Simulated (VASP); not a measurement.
V: relaxation of cell and atoms with r2SCAN

V:

```
CELL_PARAMETERS angstrom
-1.51435 1.51435 1.51435
1.51435 -1.51435 1.51435
1.51435 1.51435 -1.51435
ATOMIC_POSITIONS crystal
V 0.00000 0.00000 0.00000
```

```
Program                : VASP 6.6.1
Task                   : relaxation of cell and atoms
Functional             : r2SCAN
Potentials or basis    : VASP PAW PBE potentials, release 64 (V_sv)
Cutoff                 : 550 eV
k mesh                 : 8 × 8 × 8
Occupations            : methfessel-paxton, width 0.02 eV
Spin                   : collinear spin, ferromagnetic start
Starting moments       : [1.5] μB
Dipole correction      : no
Further INCAR settings : ALGO = Normal; EDIFF = 1e-07; IBRION = 2; EDIFFG = -0.03; NSW = 80; ISIF = 3
```

```yaml
Relaxed_volume: 13.22 Å³/atom
Relaxed_cell: a = 2.580 Å, b = 2.580 Å, c = 2.580 Å, α = 109.47°, β = 109.47°, γ = 109.47°
Space_group_after_relaxing_to_0.1_Å: Im-3m (No. 229)
Energy_gained_by_relaxing: 19.9 meV/atom
Ionic_steps: 3
Pressure_after_relaxing: -0.1 GPa
Net_moment: 0.17 μB per cell
Site_moments: V +0.13 μB
Valence_electrons_inside_the_program's_atomic_spheres: V 11.67
```

The path:
```
step  energy change (eV)  largest force (eV/Å)  pressure (GPa)  volume (Å³)
   1              0.0000                0.0000           -8.35        13.89
   2              0.0064                0.0000           11.50        12.49
   3             -0.0199                0.0000           -0.08        13.22
```

Final structure:
```
V
1.0
    -1.48951    1.48951    1.48951
     1.48951   -1.48951    1.48951
     1.48951    1.48951   -1.48951
V
1
Direct
  0.00000 0.00000 0.00000
```

Levels at points of the mesh, in eV from the Fermi level:
Spin up:
```csv
k point,band 5,band 6,band 7,band 8,band 9,band 10
"(0.00, 0.00, 0.00)",-7.22,0.38,0.38,0.38,2.67,2.67
"(0.50, 0.00, 0.00)",-3.51,-1.29,1.47,2.63,3.06,4.31
"(0.50, 0.50, 0.50)",-3.28,-3.28,3.89,3.89,3.89,10.70
```
Spin down:
| k point | band 3 | band 4 | band 5 | band 6 | band 7 | band 8 | band 9 | band 10 |
| --- | --- | --- | --- | --- | --- | --- | --- | --- |
| (0.00, 0.00, 0.00) | -38.33 | -38.33 | -7.07 | 0.56 | 0.56 | 0.56 | 2.78 | 2.78 |
| (0.50, 0.00, 0.00) | -38.63 | -38.34 | -3.36 | -1.12 | 1.61 | 2.76 | 3.17 | 4.48 |
| (0.50, 0.50, 0.50) | -39.00 | -39.00 | -3.16 | -3.16 | 4.07 | 4.07 | 4.07 | 10.86 |

It took 2.7 min on 1 thread of Intel Xeon 8481C, on a shared host, peak memory 0.14 GiB.

Caveat: the k points lie up to 0.37 Å⁻¹ apart in the final cell; a moment this small can come from the mesh or the smearing; the PAW data sets were made with another functional, which shifts forces and pressure a little.
